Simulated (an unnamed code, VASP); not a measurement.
Two plane-wave programs on Li2BeGeTe4

```
Li Be Ge Te
1.0
    -2.92322    2.92322    6.49892
     2.92322   -2.92322    6.49892
     2.92322    2.92322   -6.49892
Li Be Ge Te
2 1 1 4
Cartesian
  0.0000 2.9232 3.2495
  2.9232 0.0000 3.2495
  0.0000 0.0000 0.0000
  0.0000 0.0000 6.4989
  1.5198 1.5198 7.9996
  1.5198 -1.5198 4.9983
  -1.5198 1.5198 4.9983
  1.4034 1.4034 1.5007
```

Alike in both runs: task single point; functional r2SCAN; k mesh 6 × 6 × 6; no spin polarisation.

```csv
,VASP,unnamed code
version,VASP 6.6.1,unnamed code
potentials or method,"VASP PAW PBE potentials, release 64 (Li_sv, Be, Ge_d, Te)","plane waves, PAW"
plane-wave cutoff (eV),520,500
occupations,"gaussian, width 0.01 eV",fixed
valence electrons in the cell,46,86
```

The unnamed code gave:

* gap on the k mesh at the Fermi level (eV): 0.47
* rms of the force components (eV/Å): 0.000

Problem. Which values does VASP return?

Solution. gap on the k mesh at the Fermi level (eV): 0.46; rms of the force components (eV/Å): 0.007.

VASP's potentials were made for PBE, not for r2SCAN. Atom by atom the forces differ by 0.007 eV/Å (rms over components). VASP's potentials hold 46 valence electrons a cell and the unnamed code's 86, so a difference there can come from the potentials and not from the codes.

Spin-orbit coupling is off throughout. Noted on VASP's run: the cutoff is under 1.25 times that of the potentials, so the pressure is a little rough.

Time and hardware:

|  | VASP | unnamed code |
| --- | --- | --- |
| wall time | not given | 85 s |
| run on | 1 core | 2 threads |
| processor | Intel Xeon 6975P-C (Granite Rapids) | Arm Neoverse N1 |
| launch command | `mpirun -np 1 vasp_std > vasp.out` | `dft run input.yaml --threads 2 --pin off --max-ram 3686MiB --backend cpu --events-out ev --progress --plain --runs-dir out` |

Each time is that of a single run on a host shared with other jobs, which can slow it. A run may also have computed things that aren't shown. The unnamed code was a development build.
